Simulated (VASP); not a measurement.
# Hg2H4 (Hg2(H)2(H)2) in VASP: a series of runs

Runs on Hg2H4 (Hg2(H)2(H)2). Level: PBE. Tasks: single point.

Program: VASP 6.6.1. These are calculated values, not measurements. Logs are shortened: lines on timing, memory, paths and dates and some standing lists are left out, and cuts for length are marked.

**1. The cell of the first run**

The cell holds a molecule in a box, 6 atoms: a = 12.210 Å, b = 9.000 Å, c = 15.690 Å, α = 90.00°, β = 90.00°, γ = 90.00°.

**2. Single point, PBE**

INCAR

```
SYSTEM = HgH2
  PREC = Accurate
  ENCUT = 520
  EDIFF = 1E-6
  ISMEAR = 0
  SIGMA = 0.01
  LREAL = .False.
  LASPH = .True.
  NELM = 100
  ALGO = Normal
  ISIF = 2
  LWAVE = .False.
  LCHARG = .False.
  GGA = PE
  NBANDS = 23
```

KPOINTS

```
Automatic mesh
0
Gamma
  1 1 1
  0 0 0
```

POSCAR

```
HgH2
1.0
   12.2100000000      0.0000000000      0.0000000000
    0.0000000000      9.0000000000      0.0000000000
    0.0000000000      0.0000000000     15.6900000000
Hg H
2 4
Direct
    0.4468738700      0.5000000000      0.6256297000
    0.5530999200      0.5000000000      0.3741064400
    0.6314234200      0.5000000000      0.4612441000
    0.3685503700      0.5000000000      0.5384914000
    0.5239492200      0.5000000000      0.7129286200
    0.4760245700      0.5000000000      0.2868068800
```

Potentials or basis: VASP PAW PBE potentials, release 64 (Hg, H).

Started as:

```sh
> cat potpaw_PBE.64/Hg/POTCAR potpaw_PBE.64/H/POTCAR > POTCAR
> mpirun -np 1 vasp_gam > vasp.out
```

OUTCAR:

```text
SYSTEM = HgH2
   PREC = Accurate
   ENCUT = 520
   EDIFF = 1E-6
   ISMEAR = 0
   LREAL = .False.
   LASPH = .True.
   NELM = 100
   ISIF = 2
   GGA = PE

 ion  position               nearest neighbor table
   1  0.447  0.500  0.626-   5 1.66   4 1.67
   2  0.553  0.500  0.374-   6 1.66   3 1.67
   3  0.631  0.500  0.461-   2 1.67
   4  0.369  0.500  0.538-   1 1.67
   5  0.524  0.500  0.713-   1 1.66
   6  0.476  0.500  0.287-   2 1.66

  LATTYP: Found a simple orthorhombic cell.
 ALAT       =     9.0000000000
 B/A-ratio  =     1.3566666667
 C/A-ratio  =     1.7433333333

  Lattice vectors:

 A1 = (   0.0000000000,  -9.0000000000,   0.0000000000)
 A2 = (  12.2100000000,   0.0000000000,   0.0000000000)
 A3 = (   0.0000000000,   0.0000000000,  15.6900000000)

Analysis of symmetry for initial positions (statically):
=====================================================================
 Subroutine PRICEL returns:
 Original cell was already a primitive cell.

 Routine SETGRP: Setting up the symmetry group for a
 simple orthorhombic supercell.

 Subroutine GETGRP returns: Found  4 space group operations
 (whereof  2 operations were pure point group operations)
 out of a pool of  8 trial point group operations.

The static configuration has the point symmetry C_1h.
 The point group associated with its full space group is C_2h.

Analysis of symmetry for dynamics (positions and initial velocities):
=====================================================================
 Subroutine PRICEL returns:
 Original cell was already a primitive cell.

 Routine SETGRP: Setting up the symmetry group for a
 simple orthorhombic supercell.

 Subroutine GETGRP returns: Found  4 space group operations
 (whereof  2 operations were pure point group operations)
 out of a pool of  8 trial point group operations.

The dynamic configuration has the point symmetry C_1h.
 The point group associated with its full space group is C_2h.

 Subroutine INISYM returns: Found  4 space group operations
 (whereof  2 operations are pure point group operations),
 and found     1 'primitive' translations

----------------------------------------------------------------------------------------

                                     Primitive cell

  volume of cell :    1724.1741

  direct lattice vectors                    reciprocal lattice vectors
    12.210000000  0.000000000  0.000000000     0.081900082  0.000000000  0.000000000
     0.000000000  9.000000000  0.000000000     0.000000000  0.111111111  0.000000000
     0.000000000  0.000000000 15.690000000     0.000000000  0.000000000  0.063734863

  length of vectors
    12.210000000  9.000000000 15.690000000     0.081900082  0.111111111  0.063734863

  position of ions in fractional coordinates (direct lattice)
     0.446873870  0.500000000  0.625629700
     0.553099920  0.500000000  0.374106440
     0.631423420  0.500000000  0.461244100
     0.368550370  0.500000000  0.538491400
     0.523949220  0.500000000  0.712928620
     0.476024570  0.500000000  0.286806880

  ion indices of the primitive-cell ions
   primitive index   ion index
                 1           1
                 2           2
                 3           3
                 4           4
                 5           5
                 6           6

----------------------------------------------------------------------------------------

 KPOINTS: Automatic mesh

Automatic generation of k-mesh.
 Grid dimensions read from file:
 generate k-points for:    1    1    1

 Generating k-lattice:

  Cartesian coordinates                     Fractional coordinates (reciprocal lattice)
     0.081900082  0.000000000  0.000000000     1.000000000  0.000000000  0.000000000
     0.000000000  0.111111111  0.000000000     0.000000000  1.000000000  0.000000000
     0.000000000  0.000000000  0.063734863     0.000000000  0.000000000  1.000000000

  Length of vectors
     0.081900082  0.111111111  0.063734863

  Shift w.r.t. Gamma in fractional coordinates (k-lattice)
     0.000000000  0.000000000  0.000000000

 Subroutine IBZKPT returns following result:
 ===========================================

 Found      1 irreducible k-points:

 Following reciprocal coordinates:
            Coordinates               Weight
  0.000000  0.000000  0.000000      1.000000
   k-points           NKPTS =      1   k-points in BZ     NKDIM =      1   number of bands    NBANDS=     23
   number of dos      NEDOS =    301   number of ions     NIONS =      6
   total plane-waves  NPLWV = 806400
   dimension x,y,z NGX =    96 NGY =   70 NGZ =  120
   dimension x,y,z NGXF=   192 NGYF=  140 NGZF=  240
   ions per type =               2   4
   NGX,Y,Z   is equivalent  to a cutoff of  13.07, 12.93, 12.71 a.u.
   NGXF,Y,Z  is equivalent  to a cutoff of  26.14, 25.86, 25.43 a.u.
 SYSTEM =  HgH2
   PREC   = accura    normal or accurate (medium, high low for compatibility)
   ISTART =      0    job   : 0-new  1-cont  2-samecut
   ICHARG =      2    charge: 1-file 2-atom 10-const
   ISPIN  =      1    spin polarized calculation?
   LNONCOLLINEAR =      F non collinear calculations
   LSORBIT =      F    spin-orbit coupling
   LASPH  =      T    aspherical Exc in radial PAW
   ENCUT  =  520.0 eV  38.22 Ry    6.18 a.u.  22.70 16.73 29.17*2*pi/ulx,y,z
   NELM   =    100;   NELMIN=  2; NELMDL= -5     # of ELM steps
   EDIFF  = 0.1E-05   stopping-criterion for ELM
   LREAL  =      F    real-space projection
   EDIFFG = 0.1E-04   stopping-criterion for IOM
   NSW    =      0    number of steps for IOM
   IBRION =     -1    ionic relax: 0-MD 1-quasi-New 2-CG
   NFREE  =      0    steps in history (QN), initial steepest desc. (CG)
   ISIF   =      2    stress and relaxation
   ISYM   =      2    0-nonsym 1-usesym 2-fastsym
   POTIM  = 0.5000    time-step for ionic-motion
   TEBEG  =    0.0;   TEEND  =   0.0 temperature during run
   PSTRESS=    0.0 pullay stress
   NELECT =      28.0000    total number of electrons
   NUPDOWN=      -1.0000    fix difference up-down
   EMIN   =  10.00;   EMAX   =-10.00  energy-range for DOS
   EFERMI =   0.00;   METHOD = LEGACY
   ISMEAR =     0;   SIGMA  =   0.01  broadening in eV -4-tet -1-fermi 0-gaus
   EFERMI_NEDOS =   21; number of points for ismear=-14 and -15
   IALGO  =     38    algorithm
   IMIX   =      4    mixing-type and parameters
     AMIX     =   0.40;   BMIX     =  1.00
     AMIX_MAG =   1.60;   BMIX_MAG =  1.00
  volume/ion in A,a.u.               =     287.36      1939.22
  Fermi-wavevector in a.u.,A,eV,Ry     =   0.414572  0.783428  2.338438  0.171870
  Thomas-Fermi vector in A             =   1.372948
   LORBIT       =      0    0 simple, 1 ext, 2 COOP (PROOUT), +10 PAW based schemes
   GGA     = PE    functional components
   LHFCALC =     F    Hartree Fock is set to
   AEXX    =    0.0000 exact exchange contribution
   IVDW    =     0    specifies the selected vdW correction
   LEPSILON=     F    determine dielectric tensor
   LRPA    =     F    only Hartree local field effects (RPA)
 non-spin polarized calculation
 Gauss-broadening in eV      SIGMA  =   0.01
  energy-cutoff  :      520.00
  volume of cell :     1724.17
 maximum number of plane-waves:     23208
 NGX is ok and might be reduce to    90
   NGX = 45   NGY = 33   NGZ = 59

 number of electron      27.9999999 magnetization

 Free energy of the ion-electron system (eV)
  ---------------------------------------------------
  ext. energy  EPLUGINS =         0.00000000
  ---------------------------------------------------
  free energy    TOTEN  =       -11.79678750 eV

  energy without entropy =      -11.79678750  energy(sigma->0) =      -11.79678750

 E-fermi :  -6.6449     XC(G=0):  -0.9997

 val. band max:       -6.7167566880   @ k =   0.0000   0.0000   0.0000
 cond. band min:      -1.5030917367   @ k =   0.0000   0.0000   0.0000
 fundamental gap:      5.2136649513
 Fermi energy:        -6.6449441589

 k-point     1 :       0.0000    0.0000    0.0000
  band No.  band energies     occupation
      1     -12.6816      2.00000
      2     -12.6730      2.00000
      3     -10.9648      2.00000
      4     -10.9405      2.00000
      5     -10.9298      2.00000
      6     -10.8988      2.00000
[... 15 lines left out ...]
     22       0.4906      0.00000
     23       0.5301      0.00000

------------------------ aborting loop because EDIFF is reached ----------------------------------------

  FORCE on cell =-STRESS in cart. coord.  units (eV):
  Direction    XX          YY          ZZ          XY          YZ          ZX
  --------------------------------------------------------------------------------------
  -------------------------------------------------------------------------------------
  Total       -0.1674926     -0.0882200     -0.3616523      0.0000000      0.0000000     -0.0468353
  in kB       -0.1556414     -0.0819778     -0.3360630      0.0000000      0.0000000     -0.0435214
  external PRESSURE =      -0.1912274 kB  Pullay stress =       0.0000000 kB

 VOLUME and BASIS-vectors are now :
 -----------------------------------------------------------------------------
  energy-cutoff  :      520.00
  volume of cell :     1724.17
      direct lattice vectors                 reciprocal lattice vectors
    12.210000000  0.000000000  0.000000000     0.081900082  0.000000000  0.000000000
     0.000000000  9.000000000  0.000000000     0.000000000  0.111111111  0.000000000
     0.000000000  0.000000000 15.690000000     0.000000000  0.000000000  0.063734863

 POSITION                                       TOTAL-FORCE (eV/Angst)
 -----------------------------------------------------------------------------------
      5.45633      4.50000      9.81613         0.013356      0.000000     -0.029308
      6.75335      4.50000      5.86973        -0.013356      0.000000      0.029308
      7.70968      4.50000      7.23692        -0.019866      0.000000     -0.022100
      4.50000      4.50000      8.44893         0.019866      0.000000      0.022100
      6.39742      4.50000     11.18585        -0.018791      0.000000     -0.029777
      5.81226      4.50000      4.50000         0.018791      0.000000      0.029777
 -----------------------------------------------------------------------------------
    total drift:                               -0.000779      0.000000      0.000454

  FREE ENERGIE OF THE ION-ELECTRON SYSTEM (eV)
  ---------------------------------------------------
  free  energy   TOTEN  =       -11.7967874989 eV

  energy  without entropy=      -11.7967874989  energy(sigma->0) =      -11.79678750
```

Wall time 1.9 min (1 thread of Oxide Virtual Turin-like, shared host); peak memory 1.2 GiB.

Results:

```
Free energy                     : -11.7968 eV
Largest force                   : 0.035 eV/Å
Gap between the frontier levels : 5.21 eV
```

Forces in eV/Å, atoms in the order of the input:
```
Hg   0.013  0.000 -0.029
Hg  -0.013  0.000  0.029
H   -0.020  0.000 -0.022
H    0.020  0.000  0.022
H   -0.019  0.000 -0.030
H    0.019  0.000  0.030
```

Levels at points of the mesh, in eV from the valence-band top:
```csv
k point,band 12,band 13,band 14,band 15,band 16,band 17
"(0.00, 0.00, 0.00)",-1.66,-0.10,0.00,5.21,5.22,5.85
```

Caveat: spin-orbit coupling is left out, which moves the levels of the heavy elements.

**3. Single point, PBE, non-collinear spin, zero start, spin-orbit coupling**

INCAR

```
ALGO     = Normal         # electronic algorithm
EDIFF    = 1E-6           # SCF threshold, eV
ENCUT    = 520            # plane-wave cutoff, eV
GGA      = PE             # functional
GGA_COMPAT= F            
ISIF     = 2              # what is computed and relaxed
ISMEAR   = 0              # smearing method
LASPH    = T              # aspherical terms in the spheres
LCHARG   = F              # write CHGCAR
LORBIT   = 11             # projections on sites
LORBMOM  = T            
LREAL    = F              # projectors in reciprocal space
LSORBIT  = T              # spin-orbit coupling
LWAVE    = F              # write WAVECAR
MAGMOM   = 0 0 0 0 0 0 0 0 0 0 0 0 0 0 0 0 0 0 # initial moments
NBANDS   = 44             # bands
NELM     = 150            # most SCF steps
PREC     = Accurate       # precision mode
SIGMA    = 0.01           # smearing width, eV
```

KPOINTS

```
k-points
0
Gamma
  1 1 1
```

POSCAR is that of step 2.

Potentials or basis: VASP PAW PBE potentials, release 64 (Hg, H).

Started as:

```sh
> cat potpaw_PBE.64/Hg/POTCAR potpaw_PBE.64/H/POTCAR > POTCAR
> mpirun -np 1 vasp_ncl > vasp.out
```

It took 14 min on 1 thread of Oxide Virtual Turin-like, shared host; peak memory 4 GiB.

It converged, with:

```yaml
Free_energy: -12.3965 eV
Largest_force: 0.118 eV/Å
Net_moment: 0.00 μB per cell
Valence_electrons_inside_the_program's_atomic_spheres: Hg 10.60; H 0.53
```

Forces on the atoms (eV/Å):
```
Hg   0.009  0.000 -0.032
Hg  -0.009  0.000  0.032
H   -0.069  0.000 -0.094
H    0.069  0.000  0.094
H   -0.065  0.000 -0.098
H    0.065  0.000  0.098
```

Moments on the atoms (μB; x, y, z):
```
Hg  0.00 0.00 0.00
Hg  0.00 0.00 0.00
H   0.00 0.00 0.00
H   0.00 0.00 0.00
H   0.00 0.00 0.00
H   0.00 0.00 0.00
```
